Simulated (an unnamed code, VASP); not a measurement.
# HfN: VASP beside the unnamed code

The input INCAR:

```
SYSTEM = HfN
PREC = Accurate
ENCUT = 600
EDIFF = 1E-7
ISMEAR = -1
SIGMA = 0.15
LREAL = .FALSE.
LASPH = .TRUE.
NELM = 120
ALGO = Normal
ISIF = 3
LWAVE = .FALSE.
LCHARG = .FALSE.
IBRION = 2
NSW = 80
EDIFFG = -0.001
GGA_COMPAT = .FALSE.
NELMIN = 4
```

KPOINTS

```
Automatic mesh
0
G
  12 12 12
  0 0 0
```

The input POSCAR:

```
HfN
1.0
    0.0000000000      2.2338373062      2.2338373062
    2.2338373062      0.0000000000      2.2338373062
    2.2338373062      2.2338373062      0.0000000000
Hf N
1 1
Direct
    0.0000000000      0.0000000000      0.0000000000
    0.5000000000      0.5000000000      0.5000000000
```

Input for the unnamed code:

```yaml
crystal:
  lattice:
    - [0.0, 2.2338373062, 2.2338373062]
    - [2.2338373062, 0.0, 2.2338373062]
    - [2.2338373062, 2.2338373062, 0.0]
  atoms:
    - { symbol: Hf, position: [0.0, 0.0, 0.0] }
    - { symbol: "N", position: [0.5, 0.5, 0.5] }
basis:
  ecutwfc: 420
kpoints:
  mp_grid: { grid: [12, 12, 12] }
hamiltonian:
  xc: lda
  pseudopotentials: { kind: paw, paw: { folder: soft_1 } }
scf:
  occupations: { method: fermi_dirac, width: 0.15 }
output:
  forces: true
  stress: true
  eigenvalues: true
relax:
  adjacent_minimum: "off"
  f_tol: 0.001
  max_steps: 60
  cell: { stress_tol: 0.01 }
```

Alike in both runs: task relaxation of cell and atoms; functional LDA; k mesh 12 × 12 × 12; occupations fermi-dirac, width 0.15 eV; no spin polarisation.

|  | VASP | unnamed code |
| --- | --- | --- |
| version | VASP 6.6.1 | unnamed code |
| potentials or method | VASP PAW LDA potentials, release 64 (Hf_pv, N), cutoff 600 eV | scalar-relativistic, plane waves, PAW |
| valence electrons in the cell | 15 | 31 |

|  | VASP | unnamed code | unnamed code less VASP |
| --- | --- | --- | --- |
| gap on the k mesh at the Fermi level, each at its own relaxed structure (eV) | none | none | - |
| relaxed volume (Å³/atom) | 11.11 | 11.15 | +0.048 |
| relaxed cell length with the largest relative difference (Å) | 3.155 | 3.160 | +0.0045 |

LDA's correlation is that of Perdew and Zunger in VASP and of Perdew and Wang (1992) in the unnamed code. A gap of «none» marks a metal or a gap that the smearing closes. VASP's potentials hold 15 valence electrons a cell and the unnamed code's 31, so a difference there can come from the potentials and not from the codes.

Neither program's run includes spin-orbit coupling.

Time and hardware:

|  | VASP | unnamed code |
| --- | --- | --- |
| wall time | not given | 3.3 s |
| run on | 1 core | 4 threads |
| processor | Intel Xeon 8259CL | Intel Xeon Platinum 8259CL (Skylake/Cascade Lake) |
| launch command | `mpirun -np 1 vasp_std > vasp.out` | `dft run input.yaml --threads 4 --pin off --max-ram 10240MiB --backend cpu --events-out ev --progress --plain --runs-dir out` |

Each time is that of a single run on a shared host, so it is rough. The unnamed code's time covers its whole relaxation, of 4 steps. The unnamed code was a development build.
